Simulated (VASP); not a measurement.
# FeCo (Pm-3m) in VASP: further runs

The runs below take FeCo through single point, with PBE.

Program: VASP 6.6.1. These are calculated values, not measurements. Logs are shortened: lines on timing, memory, paths and dates and some standing lists are left out, and cuts for length are marked.

### Step 1. The cell of the first run

The structure is cubic, space group Pm-3m (No. 221). The conventional cell has a = 2.662 Å, b = 2.662 Å, c = 2.662 Å, α = 90.00°, β = 90.00°, γ = 90.00°. Within 3.0 Å of Fe (site symmetry m-3m) lie 8 Co at 2.31 Å and 6 Fe at 2.66 Å. Within 3.0 Å of Co (site symmetry m-3m) lie 8 Fe at 2.31 Å and 6 Co at 2.66 Å.

### Step 2. Single point, PBE, collinear spin, ferromagnetic start (9.44 Å³/atom)

File INCAR:

```
ALGO = Normal ; EDIFF = 1E-6
ENCUT = 600 ; GGA = PE
GGA_COMPAT = False ; ISIF = 2
ISMEAR = 0 ; ISPIN = 2
LASPH = True ; LCHARG = False
LMAXMIX = 4 ; LORBIT = 11
LREAL = False ; LWAVE = False
MAGMOM = 1.5 1.1 ; NBANDS = 20
NELM = 200 ; NUPDOWN = 2.6
PREC = Accurate ; SIGMA = 0.15
```

File KPOINTS:

```
k-points
0
Gamma
  18 18 18
```

File POSCAR:

```
FeCo
1.0
    2.6623959418      0.0000000000      0.0000000000
    0.0000000000      2.6623959418      0.0000000000
    0.0000000000      0.0000000000      2.6623959418
Fe Co
1 1
Direct
    0.5000000000      0.5000000000      0.5000000000
    0.0000000000      0.0000000000      0.0000000000
```

Potentials or basis: VASP PAW PBE potentials, release 64 (Fe, Co).

Launch:

```sh
> cat potpaw_PBE.64/Fe/POTCAR potpaw_PBE.64/Co/POTCAR > POTCAR
> mpirun -np 1 vasp_std > vasp.out
```

OUTCAR:

```text
EDIFF = 1E-6
   ENCUT = 600
   GGA = PE
   ISIF = 2
   ISMEAR = 0
   ISPIN = 2
   LASPH = True
   LORBIT = 11
   LREAL = False
   NELM = 200
   NUPDOWN = 2.6
   PREC = Accurate

 ion  position               nearest neighbor table
   1  0.500  0.500  0.500-   2 2.31   2 2.31   2 2.31   2 2.31   2 2.31   2 2.31   2 2.31   2 2.31

   2  0.000  0.000  0.000-   1 2.31   1 2.31   1 2.31   1 2.31   1 2.31   1 2.31   1 2.31   1 2.31

  LATTYP: Found a simple cubic cell.
 ALAT       =     2.6623959418

  Lattice vectors:

 A1 = (   2.6623959418,   0.0000000000,   0.0000000000)
 A2 = (   0.0000000000,   2.6623959418,   0.0000000000)
 A3 = (   0.0000000000,   0.0000000000,   2.6623959418)

Analysis of symmetry for initial positions (statically):
=====================================================================
 Subroutine PRICEL returns:
 Original cell was already a primitive cell.

 Routine SETGRP: Setting up the symmetry group for a
 simple cubic supercell.

 Subroutine GETGRP returns: Found 48 space group operations
 (whereof 48 operations were pure point group operations)
 out of a pool of 48 trial point group operations.

The static configuration has the point symmetry O_h .

Analysis of symmetry for dynamics (positions and initial velocities):
=====================================================================
 Subroutine PRICEL returns:
 Original cell was already a primitive cell.

 Routine SETGRP: Setting up the symmetry group for a
 simple cubic supercell.

 Subroutine GETGRP returns: Found 48 space group operations
 (whereof 48 operations were pure point group operations)
 out of a pool of 48 trial point group operations.

The dynamic configuration has the point symmetry O_h .

Analysis of structural, dynamic, and magnetic symmetry:
=====================================================================
 Subroutine PRICEL returns:
 Original cell was already a primitive cell.

 Routine SETGRP: Setting up the symmetry group for a
 simple cubic supercell.

 Subroutine GETGRP returns: Found 48 space group operations
 (whereof 48 operations were pure point group operations)
 out of a pool of 48 trial point group operations.

The overall configuration has the point symmetry O_h .

 Subroutine INISYM returns: Found 48 space group operations
 (whereof 48 operations are pure point group operations),
 and found     1 'primitive' translations

----------------------------------------------------------------------------------------

                                     Primitive cell

  volume of cell :      18.8720

  direct lattice vectors                    reciprocal lattice vectors
     2.662395942  0.000000000  0.000000000     0.375601534  0.000000000  0.000000000
     0.000000000  2.662395942  0.000000000     0.000000000  0.375601534  0.000000000
     0.000000000  0.000000000  2.662395942     0.000000000  0.000000000  0.375601534

  length of vectors
     2.662395942  2.662395942  2.662395942     0.375601534  0.375601534  0.375601534

  position of ions in fractional coordinates (direct lattice)
     0.500000000  0.500000000  0.500000000
     0.000000000  0.000000000  0.000000000

  ion indices of the primitive-cell ions
   primitive index   ion index
                 1           1
                 2           2

----------------------------------------------------------------------------------------

 KPOINTS: k-points

Automatic generation of k-mesh.
 Grid dimensions read from file:
 generate k-points for:   18   18   18

 Generating k-lattice:

  Cartesian coordinates                     Fractional coordinates (reciprocal lattice)
     0.020866752  0.000000000  0.000000000     0.055555556  0.000000000  0.000000000
     0.000000000  0.020866752  0.000000000     0.000000000  0.055555556  0.000000000
     0.000000000  0.000000000  0.020866752     0.000000000  0.000000000  0.055555556

  Length of vectors
     0.020866752  0.020866752  0.020866752

  Shift w.r.t. Gamma in fractional coordinates (k-lattice)
     0.000000000  0.000000000  0.000000000

 Subroutine IBZKPT returns following result:
 ===========================================

 Found    220 irreducible k-points:

 Following reciprocal coordinates:
            Coordinates               Weight
  0.000000  0.000000  0.000000      1.000000
  0.055556  0.000000  0.000000      6.000000
  0.111111  0.000000  0.000000      6.000000
  0.166667  0.000000  0.000000      6.000000
  0.222222  0.000000  0.000000      6.000000
  0.277778  0.000000  0.000000      6.000000
[... 16 lines left out ...]
  0.277778  0.111111  0.000000     24.000000
  0.333333  0.111111  0.000000     24.000000
 [... further k-points ...]
   k-points           NKPTS =    220   k-points in BZ     NKDIM =    220   number of bands    NBANDS=     20
   number of dos      NEDOS =    301   number of ions     NIONS =      2
   total plane-waves  NPLWV =  13824
   dimension x,y,z NGX =    24 NGY =   24 NGZ =   24
   dimension x,y,z NGXF=    48 NGYF=   48 NGZF=   48
   ions per type =               1   1
   NGX,Y,Z   is equivalent  to a cutoff of  14.99, 14.99, 14.99 a.u.
   NGXF,Y,Z  is equivalent  to a cutoff of  29.97, 29.97, 29.97 a.u.
 SYSTEM =  unknown system
   PREC   = accura    normal or accurate (medium, high low for compatibility)
   ISTART =      0    job   : 0-new  1-cont  2-samecut
   ICHARG =      2    charge: 1-file 2-atom 10-const
   ISPIN  =      2    spin polarized calculation?
   LNONCOLLINEAR =      F non collinear calculations
   LSORBIT =      F    spin-orbit coupling
   LASPH  =      T    aspherical Exc in radial PAW
   ENCUT  =  600.0 eV  44.10 Ry    6.64 a.u.   5.32  5.32  5.32*2*pi/ulx,y,z
   NELM   =    200;   NELMIN=  2; NELMDL= -5     # of ELM steps
   EDIFF  = 0.1E-05   stopping-criterion for ELM
   LREAL  =      F    real-space projection
   EDIFFG = 0.1E-04   stopping-criterion for IOM
   NSW    =      0    number of steps for IOM
   IBRION =     -1    ionic relax: 0-MD 1-quasi-New 2-CG
   NFREE  =      0    steps in history (QN), initial steepest desc. (CG)
   ISIF   =      2    stress and relaxation
   ISYM   =      2    0-nonsym 1-usesym 2-fastsym
   POTIM  = 0.5000    time-step for ionic-motion
   TEBEG  =    0.0;   TEEND  =   0.0 temperature during run
   PSTRESS=    0.0 pullay stress
   NELECT =      17.0000    total number of electrons
   NUPDOWN=       2.6000    fix difference up-down
   EMIN   =  10.00;   EMAX   =-10.00  energy-range for DOS
   EFERMI =   0.00;   METHOD = LEGACY
   ISMEAR =     0;   SIGMA  =   0.15  broadening in eV -4-tet -1-fermi 0-gaus
   EFERMI_NEDOS =   21; number of points for ismear=-14 and -15
   IALGO  =     38    algorithm
   IMIX   =      4    mixing-type and parameters
     AMIX     =   0.40;   BMIX     =  1.00
     AMIX_MAG =   1.60;   BMIX_MAG =  1.00
  volume/ion in A,a.u.               =       9.44        63.68
  Fermi-wavevector in a.u.,A,eV,Ry     =   1.581073  2.987794 34.011718  2.499791
  Thomas-Fermi vector in A             =   2.681204
   LORBIT       =     11    0 simple, 1 ext, 2 COOP (PROOUT), +10 PAW based schemes
   GGA     = PE    functional components
   LHFCALC =     F    Hartree Fock is set to
   AEXX    =    0.0000 exact exchange contribution
   IVDW    =     0    specifies the selected vdW correction
   LEPSILON=     F    determine dielectric tensor
   LRPA    =     F    only Hartree local field effects (RPA)
 spin polarized calculation
 Gauss-broadening in eV      SIGMA  =   0.15
  energy-cutoff  :      600.00
  volume of cell :       18.87
 maximum number of plane-waves:       651
 NGX is ok and might be reduce to    24

 number of electron      16.9999997 magnetization       2.6000001

 Free energy of the ion-electron system (eV)
  ---------------------------------------------------
  ext. energy  EPLUGINS =         0.00000000
  ---------------------------------------------------
  free energy    TOTEN  =       -14.54620305 eV

  energy without entropy =      -14.50315463  energy(sigma->0) =      -14.52467884

 E-fermi :  10.5046     XC(G=0): -14.2367

 val. band max:       10.5023254141   @ k =   0.2778   0.2222   0.0000
 cond. band min:      10.1295822977   @ k =   0.1667   0.1667   0.1667
 fundamental gap:     -0.3727431164
 Fermi energy:        10.1243191023

 spin component 1

 k-point     1 :       0.0000    0.0000    0.0000
  band No.  band energies     occupation
      1       0.5027      1.00000
      2       4.3016      1.00000
      3       4.3016      1.00000
      4       7.5309      1.00000
      5       7.5309      1.00000
      6       7.5309      1.00000
[... 12 lines left out ...]
     19      37.1562      0.00000
     20      37.1562      0.00000

 k-point     2 :       0.0556    0.0000    0.0000
  band No.  band energies     occupation
      1       0.5764      1.00000
      2       4.3352      1.00000
      3       4.3380      1.00000
      4       7.5293      1.00000
      5       7.5293      1.00000
      6       7.5520      1.00000
[... 12 lines left out ...]
     19      37.1359      0.00000
     20      37.1359      0.00000

 k-point     3 :       0.1111    0.0000    0.0000
  band No.  band energies     occupation
      1       0.7953      1.00000
      2       4.4352      1.00000
      3       4.4427      1.00000
      4       7.5262      1.00000
      5       7.5262      1.00000
      6       7.6145      1.00000
[... 12 lines left out ...]
     19      37.0289      0.00000
     20      37.0289      0.00000

 k-point     4 :       0.1667    0.0000    0.0000
  band No.  band energies     occupation
      1       1.1521      1.00000
      2       4.5991      1.00000
      3       4.6023      1.00000
      4       7.5262      1.00000
      5       7.5262      1.00000
      6       7.7167      1.00000
[... 429 lines left out ...]
 k-point    23 :       0.2778    0.1111    0.0000
  band No.  band energies     occupation
      1       2.4555      1.00000
      2       5.0645      1.00000
      3       5.2348      1.00000
      4       7.2326      1.00000
      5       7.3995      1.00000
      6       8.3246      1.00000
[... 12 lines left out ...]
     19      35.3411      0.00000
     20      39.5898      0.00000

 k-point    24 :       0.3333    0.1111    0.0000
  band No.  band energies     occupation
      1       3.0812      1.00000
      2       5.2017      1.00000
      3       5.5275      1.00000
      4       7.2549      1.00000
      5       7.3220      1.00000
      6       8.2649      1.00000
[... 12 lines left out ...]
     19      34.0828      0.00000
     20      38.2951      0.00000

 [... further k-points ...]

 spin component 2

 k-point     1 :       0.0000    0.0000    0.0000
  band No.  band energies     occupation
      1       0.5962      1.00000
      2       5.5196      1.00000
      3       5.5197      1.00000
      4       8.5022      1.00000
      5       8.5022      1.00000
      6       8.5022      1.00000
[... 12 lines left out ...]
     19      37.0176      0.00000
     20      37.0176      0.00000

 k-point     2 :       0.0556    0.0000    0.0000
  band No.  band energies     occupation
      1       0.6702      1.00000
      2       5.5530      1.00000
      3       5.5564      1.00000
      4       8.4987      1.00000
      5       8.4987      1.00000
      6       8.5236      1.00000
[... 12 lines left out ...]
     19      37.0086      0.00000
     20      37.0086      0.00000

 k-point     3 :       0.1111    0.0000    0.0000
  band No.  band energies     occupation
      1       0.8900      1.00000
      2       5.6474      1.00000
      3       5.6661      1.00000
      4       8.4901      1.00000
      5       8.4901      1.00000
      6       8.5870      1.00000
[... 12 lines left out ...]
     19      36.9402      0.00000
     20      36.9402      0.00000

 k-point     4 :       0.1667    0.0000    0.0000
  band No.  band energies     occupation
      1       1.2494      1.00000
      2       5.7856      1.00000
      3       5.8460      1.00000
      4       8.4812      1.00000
      5       8.4812      1.00000
      6       8.6902      1.00000
[... 429 lines left out ...]
 k-point    23 :       0.2778    0.1111    0.0000
  band No.  band energies     occupation
      1       2.5791      1.00000
      2       6.1750      1.00000
      3       6.4805      1.00000
      4       8.1682      1.00000
      5       8.3716      1.00000
      6       9.2103      1.00000
[... 12 lines left out ...]
     19      35.5295      0.00000
     20      39.8438      0.00000

 k-point    24 :       0.3333    0.1111    0.0000
  band No.  band energies     occupation
      1       3.2363      1.00000
      2       6.1935      1.00000
      3       6.8030      1.00000
      4       8.1802      1.00000
      5       8.3457      1.00000
      6       9.1599      1.00000
[... 12 lines left out ...]
     19      34.3404      0.00000
     20      38.5560      0.00000

 [... further k-points ...]
[... 5 lines left out ...]
  --------------------------------------------------------------------------------------
  -------------------------------------------------------------------------------------
  Total        5.1776862      5.1776862      5.1776862     -0.0000000     -0.0000000     -0.0000000
  in kB      439.5703378    439.5703378    439.5703378     -0.0000000     -0.0000000     -0.0000000
  external PRESSURE =     439.5703378 kB  Pullay stress =       0.0000000 kB

 VOLUME and BASIS-vectors are now :
 -----------------------------------------------------------------------------
  energy-cutoff  :      600.00
  volume of cell :       18.87
      direct lattice vectors                 reciprocal lattice vectors
     2.662395942  0.000000000  0.000000000     0.375601534  0.000000000  0.000000000
     0.000000000  2.662395942  0.000000000     0.000000000  0.375601534  0.000000000
     0.000000000  0.000000000  2.662395942     0.000000000  0.000000000  0.375601534

 POSITION                                       TOTAL-FORCE (eV/Angst)
 -----------------------------------------------------------------------------------
      1.33120      1.33120      1.33120         0.000000      0.000000      0.000000
      0.00000      0.00000      0.00000         0.000000      0.000000      0.000000
 -----------------------------------------------------------------------------------
    total drift:                                0.000000      0.000000     -0.000000

  FREE ENERGIE OF THE ION-ELECTRON SYSTEM (eV)
  ---------------------------------------------------
  free  energy   TOTEN  =       -14.5462030488 eV

  energy  without entropy=      -14.5031546328  energy(sigma->0) =      -14.52467884

 total charge

# of ion       s       p       d       tot
------------------------------------------
    1        0.554   0.689   6.414   7.657
    2        0.570   0.690   7.383   8.643
--------------------------------------------------
tot          1.124   1.379  13.797  16.300

 magnetization (x)

# of ion       s       p       d       tot
------------------------------------------
    1       -0.009  -0.039   1.554   1.506
    2       -0.007  -0.048   1.123   1.068
--------------------------------------------------
tot         -0.016  -0.087   2.677   2.574
```

Run time: 3.5 min. Hardware: 1 thread of Intel Xeon 8259CL, shared host; peak memory 0.28 GiB.

Results:

| Property | Result |
| --- | --- |
| Free energy | -14.5462 eV |
| Pressure | 44.0 GPa |
| Net moment | 2.60 μB per cell |
| Site moments | Fe +1.51; Co +1.07 μB |
| Valence electrons inside the program's atomic spheres | Fe 7.66; Co 8.64 |

Caveat: the cell stands under pressure; the total moment is fixed, so each spin has its own Fermi level and the state may be an excited one.

### Step 3. Single point, PBE, collinear spin, ferromagnetic start (9.44 Å³/atom)

File INCAR:

```
PREC = Accurate
ENCUT = 600
EDIFF = 1E-6
ISMEAR = 0
SIGMA = 0.15
LREAL = F
LASPH = T
NELM = 200
ALGO = Normal
ISIF = 2
LWAVE = F
LCHARG = T
ISPIN = 2
MAGMOM = 1.875 1.375
LORBIT = 11
NUPDOWN = 3.25
LMAXMIX = 4
GGA = PE
LELF = T
LVHAR = T
NBANDS = 20
GGA_COMPAT = F
```

File KPOINTS:

```
Automatic mesh
0
Gamma
  18 18 18
```

POSCAR is that of step 2.

Potentials or basis: VASP PAW PBE potentials, release 64 (Fe, Co).

Launch:

```sh
> cat potpaw_PBE.64/Fe/POTCAR potpaw_PBE.64/Co/POTCAR > POTCAR
> mpirun -np 1 vasp_std > vasp.out
```

OUTCAR:

```text
PREC = Accurate
   ENCUT = 600
   EDIFF = 1E-6
   ISMEAR = 0
   LREAL = F
   LASPH = T
   NELM = 200
   ISIF = 2
   ISPIN = 2
   LORBIT = 11
   NUPDOWN = 3.25
   GGA = PE

 ion  position               nearest neighbor table
   1  0.500  0.500  0.500-   2 2.31   2 2.31   2 2.31   2 2.31   2 2.31   2 2.31   2 2.31   2 2.31

   2  0.000  0.000  0.000-   1 2.31   1 2.31   1 2.31   1 2.31   1 2.31   1 2.31   1 2.31   1 2.31

  LATTYP: Found a simple cubic cell.
 ALAT       =     2.6623959418

[... 1322 lines left out ...]
  external PRESSURE =     492.4308664 kB  Pullay stress =       0.0000000 kB

 VOLUME and BASIS-vectors are now :
 -----------------------------------------------------------------------------
  energy-cutoff  :      600.00
  volume of cell :       18.87
      direct lattice vectors                 reciprocal lattice vectors
     2.662395942  0.000000000  0.000000000     0.375601534  0.000000000  0.000000000
     0.000000000  2.662395942  0.000000000     0.000000000  0.375601534  0.000000000
     0.000000000  0.000000000  2.662395942     0.000000000  0.000000000  0.375601534

 POSITION                                       TOTAL-FORCE (eV/Angst)
 -----------------------------------------------------------------------------------
      1.33120      1.33120      1.33120         0.000000      0.000000      0.000000
      0.00000      0.00000      0.00000         0.000000      0.000000      0.000000
 -----------------------------------------------------------------------------------
    total drift:                                0.000000      0.000000     -0.000000

  FREE ENERGIE OF THE ION-ELECTRON SYSTEM (eV)
  ---------------------------------------------------
  free  energy   TOTEN  =       -14.6654835152 eV

  energy  without entropy=      -14.6290378742  energy(sigma->0) =      -14.64726069

 total charge

# of ion       s       p       d       tot
------------------------------------------
    1        0.556   0.697   6.401   7.654
    2        0.573   0.694   7.381   8.647
--------------------------------------------------
tot          1.128   1.391  13.782  16.302

 magnetization (x)

# of ion       s       p       d       tot
------------------------------------------
    1       -0.009  -0.042   1.966   1.915
    2       -0.008  -0.051   1.360   1.301
--------------------------------------------------
tot         -0.017  -0.093   3.326   3.215
```

stdout:

```text
POSCAR found type information on POSCAR FeCo
 POSCAR found :  2 types and       2 ions
 scaLAPACK will be used
 LDA part: xc-table for (Slater+PW92), standard interpolation
 POSCAR, INCAR and KPOINTS ok, starting setup
 FFT: planning ... GRIDC
 FFT: planning ... GRID_SOFT
 FFT: planning ... GRID
 WAVECAR not read
 entering main loop
```

Run time: 3.6 min. Hardware: 1 thread of Intel Xeon 8259CL, shared host; peak memory 0.28 GiB.

What came out:

```
Free energy                                           : -14.6655 eV
Pressure                                              : 49.2 GPa
Net moment                                            : 3.25 μB per cell
Site moments                                          : Fe +1.92; Co +1.30 μB
Valence electrons inside the program's atomic spheres : Fe 7.65; Co 8.65
```

Caveat: the cell stands under pressure; the total moment is fixed, so each spin has its own Fermi level and the state may be an excited one.
